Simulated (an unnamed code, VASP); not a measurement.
One calculation of Cr, two programs

INCAR

```
PREC = Accurate ; ENCUT = 520
EDIFF = 1E-6 ; ISMEAR = -1
SIGMA = 0.08 ; LREAL = False
LASPH = True ; NELM = 150
ALGO = Normal ; ISIF = 2
LWAVE = False ; LCHARG = False
ISPIN = 2 ; MAGMOM = 2
LORBIT = 11 ; LMAXMIX = 4
LDIPOL = True ; IDIPOL = 3
DIPOL = 0.5 0.5 0.500 ; GGA = PE
NBANDS = 16
```

Contents of KPOINTS:

```
regular mesh
0
Gamma
  10 10 1
```

POSCAR

```
Cr
1.0
    4.0283716202      0.0000000000      0.0000000000
   -2.0141858101      3.4886721590      0.0000000000
    0.0000000000      0.0000000000     16.0000000000
Cr
1
Direct
    0.0000000000      0.0000000000      0.5000000000
```

Input for the unnamed code:

```yaml
crystal:
  lattice:
    - [4.0283716202, 0.0, 0.0]
    - [-2.0141858101, 3.488672159, 0.0]
    - [0.0, 0.0, 16.0]
  atoms:
    - { symbol: Cr, position: [0.0, 0.0, 0.5], spin: 2.0 }
magnetization:
  spin_polarized: true
kpoints:
  mp_grid: { grid: [10, 10, 1] }
scf:
  occupations: { method: fermi_dirac, width: 0.08 }
hamiltonian:
  xc: pbe
  pseudopotentials: { kind: all_electron, lapw: { basis_error: 0.001 } }
output:
  forces: true
  stress: true
  eigenvalues: true
  populations: true
  dos: { projected: true, de: 0.2, e_range: [-14, 8] }
efield:
  axis: 3
  amplitude: 0
  dipole_correction: true
```

Alike in both runs: task single point; functional PBE; k mesh 10 × 10 × 1; occupations fermi-dirac, width 0.08 eV; collinear spin.

```csv
,VASP,unnamed code
version,VASP 6.6.1,unnamed code
potentials or method,"VASP PAW PBE potentials, release 64 (Cr_pv), cutoff 520 eV","all-electron LAPW, scalar-relativistic"
```

VASP gave:

| Property | Result |
| --- | --- |
| net moment per atom (μB) | 5.23 |
| size of the moment on the site where the two differ most (μB) | 4.33 |

Problem. Estimate the unnamed code's values.

Solution. net moment per atom (μB): 5.23; size of the moment on the site where the two differ most (μB): 5.03.

Site moments also hang on the region over which each program counts them. The unnamed code ran all-electron here, and VASP with PAW potentials.

How long it took:

|  | unnamed code | VASP |
| --- | --- | --- |
| wall time | 5.4 s | not given |
| run on | 2 threads | 1 core |
| processor | Arm Neoverse V2 | Intel Xeon 8259CL |
| launch command | `dft run input.yaml --threads 2 --pin off --max-ram 6144MiB --backend cpu --events-out ev --progress --plain --runs-dir out` | `mpirun -np 1 vasp_std > vasp.out` |

Each run was timed once on a host shared with other jobs, which can slow it. A time includes anything else that the run computed. The unnamed code was a development build. These times show the scale of the cost.
